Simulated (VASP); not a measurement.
# Mo3H (P6mm) in VASP: relaxation of cell and atoms with PBE

Aim: the relaxation of cell and atoms of Mo3H with PBE.

Program: VASP 6.6.1. These are calculated values, not measurements. Logs are shortened: lines on timing, memory, paths and dates and some standing lists are left out, and cuts for length are marked.

### 1 The cell of the first run

It takes space group P6mm (No. 183, hexagonal). The conventional cell has a = 4.292 Å, b = 4.292 Å, c = 3.882 Å, α = 90.00°, β = 90.00°, γ = 120.00°. Within 3.4 Å of H (site symmetry 6mm) lie 12 Mo at 2.51 to 3.35 Å. Mo (site symmetry 2mm) has 4 Mo at 2.15 Å and 2 H at 2.51 Å within 2.8 Å.

The cell was generated, and may not be a known phase.

### 2 Relaxation of cell and atoms, PBE

The input, INCAR:

```
SYSTEM = Mo3H
  PREC = Accurate
  ENCUT = 600
  EDIFF = 1E-6
  ISMEAR = 0
  SIGMA = 0.2
  LREAL = .False.
  LASPH = .True.
  NELM = 60
  ALGO = Normal
  ISIF = 3
  LWAVE = .False.
  LCHARG = .False.
  GGA = PE
  IBRION = 2
  NSW = 36
  EDIFFG = -0.08
```

The input, KPOINTS:

```
Automatic mesh
0
Gamma
  5 5 5
  0 0 0
```

The input, POSCAR:

```
Mo3H
1.0
    4.2915313500      0.0000000000      0.0000000000
   -2.1457656800      3.7165751700      0.0000000000
    0.0000000000      0.0000000000      3.8821567600
H Mo
1 3
Direct
    0.0000000000      0.0000000000      0.5684894000
    0.5000000000      0.0000000000      0.9050512700
    0.0000000000      0.5000000000      0.9050512700
    0.5000000000      0.5000000000      0.9050512700
```

Potentials or basis: VASP PAW PBE potentials, release 64 (H, Mo_sv).

Launch:

```sh
$ cat potpaw_PBE.64/H/POTCAR potpaw_PBE.64/Mo_sv/POTCAR > POTCAR
$ mpirun -np 1 vasp_std > vasp.out
```

OUTCAR:

```text
SYSTEM = Mo3H
   PREC = Accurate
   ENCUT = 600
   EDIFF = 1E-6
   ISMEAR = 0
   LREAL = .False.
   LASPH = .True.
   NELM = 60
   ISIF = 3
   GGA = PE
   IBRION = 2
   NSW = 36
   EDIFFG = -0.08

 ion  position               nearest neighbor table
   1  0.000  0.000  0.568-
   2  0.500  0.000  0.905-   3 2.15   3 2.15   4 2.15   4 2.15
   3  0.000  0.500  0.905-   2 2.15   2 2.15   4 2.15   4 2.15
   4  0.500  0.500  0.905-   3 2.15   3 2.15   2 2.15   2 2.15

  LATTYP: Found a hexagonal cell.
 ALAT       =     4.2915313500
 C/A-ratio  =     0.9046087383

  Lattice vectors:

 A1 = (   4.2915313500,   0.0000000000,   0.0000000000)
 A2 = (  -2.1457656800,   3.7165751700,   0.0000000000)
 A3 = (   0.0000000000,   0.0000000000,   3.8821567600)

Analysis of symmetry for initial positions (statically):
=====================================================================
 Subroutine PRICEL returns:
 Original cell was already a primitive cell.

 Routine SETGRP: Setting up the symmetry group for a
 hexagonal supercell.

 Subroutine GETGRP returns: Found 12 space group operations
 (whereof 12 operations were pure point group operations)
 out of a pool of 24 trial point group operations.

The static configuration has the point symmetry C_6v.

Analysis of symmetry for dynamics (positions and initial velocities):
=====================================================================
 Subroutine PRICEL returns:
 Original cell was already a primitive cell.

 Routine SETGRP: Setting up the symmetry group for a
 hexagonal supercell.

 Subroutine GETGRP returns: Found 12 space group operations
 (whereof 12 operations were pure point group operations)
 out of a pool of 24 trial point group operations.

The dynamic configuration has the point symmetry C_6v.

 Subroutine INISYM returns: Found 12 space group operations
 (whereof 12 operations are pure point group operations),
 and found     1 'primitive' translations

----------------------------------------------------------------------------------------

                                     Primitive cell

  volume of cell :      61.9196

  direct lattice vectors                    reciprocal lattice vectors
     4.291531350  0.000000000  0.000000000     0.233017056  0.134532460  0.000000000
[... 72 lines left out ...]
   ISTART =      0    job   : 0-new  1-cont  2-samecut
   ICHARG =      2    charge: 1-file 2-atom 10-const
   ISPIN  =      1    spin polarized calculation?
   LNONCOLLINEAR =      F non collinear calculations
   LSORBIT =      F    spin-orbit coupling
   LASPH  =      T    aspherical Exc in radial PAW
   ENCUT  =  600.0 eV  44.10 Ry    6.64 a.u.   8.57  8.57  7.75*2*pi/ulx,y,z
   NELM   =     60;   NELMIN=  2; NELMDL= -5     # of ELM steps
   EDIFF  = 0.1E-05   stopping-criterion for ELM
   LREAL  =      F    real-space projection
   EDIFFG = -.8E-01   stopping-criterion for IOM
   NSW    =     36    number of steps for IOM
   IBRION =      2    ionic relax: 0-MD 1-quasi-New 2-CG
   NFREE  =      1    steps in history (QN), initial steepest desc. (CG)
   ISIF   =      3    stress and relaxation
   ISYM   =      2    0-nonsym 1-usesym 2-fastsym
   POTIM  = 0.5000    time-step for ionic-motion
   TEBEG  =    0.0;   TEEND  =   0.0 temperature during run
   PSTRESS=    0.0 pullay stress
   NELECT =      43.0000    total number of electrons
   NUPDOWN=      -1.0000    fix difference up-down
   EMIN   =  10.00;   EMAX   =-10.00  energy-range for DOS
   EFERMI =   0.00;   METHOD = LEGACY
   ISMEAR =     0;   SIGMA  =   0.20  broadening in eV -4-tet -1-fermi 0-gaus
   EFERMI_NEDOS =   21; number of points for ismear=-14 and -15
   IALGO  =     38    algorithm
   IMIX   =      4    mixing-type and parameters
     AMIX     =   0.40;   BMIX     =  1.00
     AMIX_MAG =   1.60;   BMIX_MAG =  1.00
  volume/ion in A,a.u.               =      15.48       104.46
  Fermi-wavevector in a.u.,A,eV,Ry     =   1.449734  2.739599 28.595741  2.101728
  Thomas-Fermi vector in A             =   2.567426
   LORBIT       =      0    0 simple, 1 ext, 2 COOP (PROOUT), +10 PAW based schemes
   GGA     = PE    functional components
   LHFCALC =     F    Hartree Fock is set to
   AEXX    =    0.0000 exact exchange contribution
   IVDW    =     0    specifies the selected vdW correction
   LEPSILON=     F    determine dielectric tensor
   LRPA    =     F    only Hartree local field effects (RPA)
 conjugate gradient relaxation of ions
 non-spin polarized calculation
 Gauss-broadening in eV      SIGMA  =   0.20
  energy-cutoff  :      600.00
  volume of cell :       61.92
 maximum number of plane-waves:      2085
 NGX is ok and might be reduce to    36

--------------------------------------- Ionic step        1  -------------------------------------------

 number of electron      42.9999997 magnetization

 Free energy of the ion-electron system (eV)
  ---------------------------------------------------
  ext. energy  EPLUGINS =         0.00000000
  ---------------------------------------------------
  free energy    TOTEN  =       -22.91655166 eV

  energy without entropy =      -22.85223818  energy(sigma->0) =      -22.88439492

------------------------ aborting loop because EDIFF is reached ----------------------------------------

  FORCE on cell =-STRESS in cart. coord.  units (eV):
  Direction    XX          YY          ZZ          XY          YZ          ZX
  --------------------------------------------------------------------------------------
  -------------------------------------------------------------------------------------
  Total       40.0346780     40.0346780     -3.8990169     -0.0000001     -0.0000000     -0.0000000
  in kB     1035.9019340   1035.9019339   -100.8875140     -0.0000014     -0.0000000     -0.0000000
  external PRESSURE =     656.9721180 kB  Pullay stress =       0.0000000 kB
[... 952 lines left out ...]
     24      10.9066      0.00000
     25      11.9073      0.00000

[... ionic steps 4 to 21 ...]

--------------------------------------- Ionic step       22  -------------------------------------------

 number of electron      43.0000012 magnetization

------------------------ aborting loop because EDIFF is reached ----------------------------------------
[... 71 lines left out ...]
--------------------------------------- Ionic step       24  -------------------------------------------

 number of electron      43.0000011 magnetization

 Free energy of the ion-electron system (eV)
  ---------------------------------------------------
  ext. energy  EPLUGINS =         0.00000000
  ---------------------------------------------------
  free energy    TOTEN  =       -31.74395769 eV

  energy without entropy =      -31.70013363  energy(sigma->0) =      -31.72204566

 E-fermi :   8.9344     XC(G=0): -12.0020

 val. band max:        8.8503057471   @ k =   0.2000   0.2000   0.4000
 cond. band min:       9.0984583702   @ k =   0.4000   0.2000   0.0000
 fundamental gap:      0.2481526231
 Fermi energy:         8.9343808577
[... 449 lines left out ...]
  FREE ENERGIE OF THE ION-ELECTRON SYSTEM (eV)
  ---------------------------------------------------
  free  energy   TOTEN  =       -31.7439576913 eV

  energy  without entropy=      -31.7001336344  energy(sigma->0) =      -31.72204566

 reached required accuracy - stopping structural energy minimisation
```

CONTCAR:

```text
Mo3H
   1.00000000000000
     5.1748324150166640   -0.0000000012507672   -0.0000000000000000
    -2.5874162146206494    4.4815363319679884    0.0000000000000000
     0.0000000000000000    0.0000000000000000    2.5866003002178251
  H               Mo
     1     3
Direct
     1.0000000000000000    0.0000000000000000    0.8272096068555866
     0.5000000000000000    0.0000000000000000    0.8188112010481379
     0.0000000000000000    0.5000000000000000    0.8188112010481379
     0.5000000000000000    0.5000000000000000    0.8188112010481380

  0.00000000E+00  0.00000000E+00  0.00000000E+00
  0.00000000E+00  0.00000000E+00  0.00000000E+00
  0.00000000E+00  0.00000000E+00  0.00000000E+00
  0.00000000E+00  0.00000000E+00  0.00000000E+00
```

Run time: 3.8 min. Hardware: 1 thread of Intel Xeon 6975P-C (Granite Rapids), shared host; peak memory 0.22 GiB.

Results:

* Free energy: -31.7440 eV
* Relaxed volume: 15.00 Å³/atom
* Relaxed cell: a = 5.175 Å, b = 5.175 Å, c = 2.587 Å, α = 90.00°, β = 90.00°, γ = 120.00°
* Space group after relaxing (to 0.1 Å): P6/mmm (No. 191)
* Pressure after relaxing: 0.0 GPa
* Largest force after relaxing: 0.035 eV/Å
* Band gap on the k mesh: zero (an odd number of electrons rules out a gap without spin polarisation)

Forces in eV/Å, atoms in the order of the input:
```
H    0.000  0.000 -0.035
Mo   0.000  0.000  0.012
Mo   0.000  0.000  0.012
Mo   0.000  0.000  0.012
```

Final structure:
```
H Mo
1.0
     5.17483    0.00000    0.00000
    -2.58742    4.48154    0.00000
     0.00000    0.00000    2.58660
H Mo
1 3
Direct
  0.00000 0.00000 0.82721
  0.50000 0.00000 0.81881
  0.00000 0.50000 0.81881
  0.50000 0.50000 0.81881
```

Levels at points of the mesh, in eV from the Fermi level:
```tsv
k point	band 20	band 21	band 22	band 23	band 24	band 25
(0.00, 0.00, 0.00)	0.33	1.80	1.80	2.09	2.09	2.18
```

Caveat: a cell axis changed by over 15 % at a fixed basis, so the end point is rough; the relaxation stopped at a loose force limit of 0.08 eV/Å, so its end isn't a converged minimum.

The gap in the log of VASP goes by the Fermi energy; the results here count the filled bands.